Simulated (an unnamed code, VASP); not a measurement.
**Two plane-wave programs on SnSe**

File INCAR:

```
SYSTEM = SnSe
PREC = Accurate
ENCUT = 600
EDIFF = 1E-7
ISMEAR = -1
SIGMA = 0.05
LREAL = .False.
LASPH = .True.
NELM = 100
ALGO = Normal
ISIF = 3
LWAVE = .False.
LCHARG = .False.
GGA = RP
IVDW = 12
IBRION = 2
NSW = 60
EDIFFG = -0.01
```

Contents of KPOINTS:

```
regular mesh
0
Gamma
  8 8 8
  0 0 0
```

Contents of POSCAR:

```
SnSe
1.0
    0.0000000000      3.0100000000      3.0100000000
    3.0100000000      0.0000000000      3.0100000000
    3.0100000000      3.0100000000      0.0000000000
Sn Se
1 1
Direct
    0.0000000000      0.0000000000      0.0000000000
    0.5000000000      0.5000000000      0.5000000000
```

File input.yaml:

```yaml
crystal:
  lattice:
    - [0.0, 3.01, 3.01]
    - [3.01, 0.0, 3.01]
    - [3.01, 3.01, 0.0]
  atoms:
    - { symbol: Sn, position: [0.0, 0.0, 0.0] }
    - { symbol: Se, position: [0.5, 0.5, 0.5] }
hamiltonian:
  xc: rpbe
  pseudopotentials: { kind: paw }
  dispersion: d3bj
kpoints:
  mp_grid: { grid: [8, 8, 8] }
scf:
  occupations: { method: fermi_dirac, width: 0.05 }
output:
  forces: true
  stress: true
relax:
  f_tol: 0.01
  max_steps: 40
  cell: { stress_tol: 0.05 }
```

Alike in both runs: task relaxation of cell and atoms; functional RPBE; dispersion D3(BJ); k mesh 8 × 8 × 8; occupations fermi-dirac, width 0.05 eV; no spin polarisation.

```csv
,VASP,unnamed code
version,VASP 6.6.1,unnamed code
potentials or method,"VASP PAW PBE potentials, release 64 (Sn_d, Se)",unnamed-code PAW
plane-wave cutoff (eV),600,420
valence electrons in the cell,20,30
```

|  | VASP | unnamed code | unnamed code less VASP |
| --- | --- | --- | --- |
| relaxed volume (Å³/atom) | 22.30 | 22.29 | -0.019 |
| relaxed length of the cell vector where the two differ most in proportion (Å) | 3.981 | 3.980 | -0.0011 |

VASP's potentials were made for PBE, not for RPBE. VASP's potentials hold 20 valence electrons a cell and the unnamed code's 30, so a difference there can come from the potentials and not from the codes.

Noted on VASP's run: the volume moved by over 15 %. Noted on the unnamed code's run: the volume moved by over 15 %; the plane-wave basis is chosen anew once the cell has moved, so the energies of steps on either side of that aren't comparable.

Cost of the runs:

- unnamed code: 5.5 s of wall time on 2 threads of an Arm Neoverse V1, started by `dft run input.yaml --threads 2 --pin off --max-ram 5632MiB --backend cpu --events-out ev --progress --plain --runs-dir out`.

Each time is that of a single run on a host shared with other jobs, which can slow it. The unnamed code's time covers its whole relaxation, of 6 steps. The unnamed code was a development build.
